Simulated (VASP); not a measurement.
Wanted: the native input for a VASP 6.6.1 run.

```
Task                   : single point
Functional             : r2SCAN
Potentials or basis    : VASP PAW PBE potentials, release 64 (W_sv, Se)
Cutoff                 : 520 eV
k mesh                 : 12 × 12 × 2
Occupations            : gaussian, width 0.05 eV
Spin                   : no spin polarisation
Dipole correction      : no
Further INCAR settings : ALGO = Normal; EDIFF = 1e-06; NBANDS = 20
```

The system is WSe2, a slab with vacuum.

```
W Se
1.0
     3.31436    0.00000    0.00000
    -1.65718    2.87032    0.00000
     0.00000    0.00000   16.65868
W Se
1 2
Direct
  0.00000 0.00000 0.99700
  0.33333 0.66667 0.09970
  0.33333 0.66667 0.90030
```

This cell differs from its parent crystal: all W atoms moved -0.050 Å, as atom 1 along Cartesian [0 0 1].

The input as run:

POSCAR

```
WSe2
1.0
    3.3143636060      0.0000000000      0.0000000000
   -1.6571818030      2.8703230802      0.0000000000
    0.0000000000      0.0000000000     16.6586759938
W Se
1 2
Direct
    0.0000000000      0.0000000000     -0.0030014390
    0.3333333333      0.6666666667      0.0997031696
    0.3333333333      0.6666666667      0.9002968304
```

INCAR.step1

```
SYSTEM = WSe2
PREC     = Accurate       ! precision mode
ENCUT    = 520            ! plane-wave cutoff, eV
ISMEAR   = 0              ! smearing method
SIGMA    = 0.05           ! smearing width, eV
LREAL    = .FALSE.        ! projectors in reciprocal space
LASPH    = .TRUE.         ! aspherical terms in the spheres
NELM     = 60             ! most SCF steps
NBANDS   = 20             ! bands
GGA      = PE             ! functional
ALGO     = Normal         ! electronic algorithm
EDIFF    = 1E-4           ! SCF threshold, eV
LWAVE    = .TRUE.         ! write WAVECAR
LCHARG   = .FALSE.        ! write CHGCAR
```

INCAR.step2

```
SYSTEM = WSe2
PREC     = Accurate       ! precision mode
ENCUT    = 520            ! plane-wave cutoff, eV
EDIFF    = 1E-6           ! SCF threshold, eV
ISMEAR   = 0              ! smearing method
SIGMA    = 0.05           ! smearing width, eV
LREAL    = .FALSE.        ! projectors in reciprocal space
LASPH    = .TRUE.         ! aspherical terms in the spheres
NELM     = 60             ! most SCF steps
ALGO     = Normal         ! electronic algorithm
ISIF     = 2              ! what is computed and relaxed
LWAVE    = .FALSE.        ! write WAVECAR
LCHARG   = .FALSE.        ! write CHGCAR
METAGGA  = R2SCAN         ! meta-GGA
LMIXTAU  = .TRUE.       
NBANDS   = 20             ! bands
ISTART   = 1
```

KPOINTS

```
Automatic mesh
0
G
  12 12 2
  0 0 0
```

Potentials or basis: VASP PAW PBE potentials, release 64 (W_sv, Se).

Run with:

```console
$ cat potpaw_PBE.64/W_sv/POTCAR potpaw_PBE.64/Se/POTCAR > POTCAR
$ cp INCAR.step1 INCAR
$ mpirun -np 1 vasp_std > vasp.out
$ cp INCAR.step2 INCAR
$ mpirun -np 1 vasp_std > vasp.out
```

Results of the run:

| Item | Value |
| --- | --- |
| Largest force | 1.490 eV/Å |
| Band gap on the k mesh | 1.64 eV |

Caveat: the cell differs from its parent crystal (all W atoms moved -0.050 Å, as atom 1 along Cartesian [0 0 1]); there is no dipole correction, which matters where the two faces differ; the PAW data sets were made with another functional, which shifts forces and pressure a little; spin-orbit coupling is left out, which moves the levels of the heavy elements.

It took 18 min on 1 thread of Oxide Virtual Turin-like Processor, with other jobs on the host, peak memory 0.38 GiB.
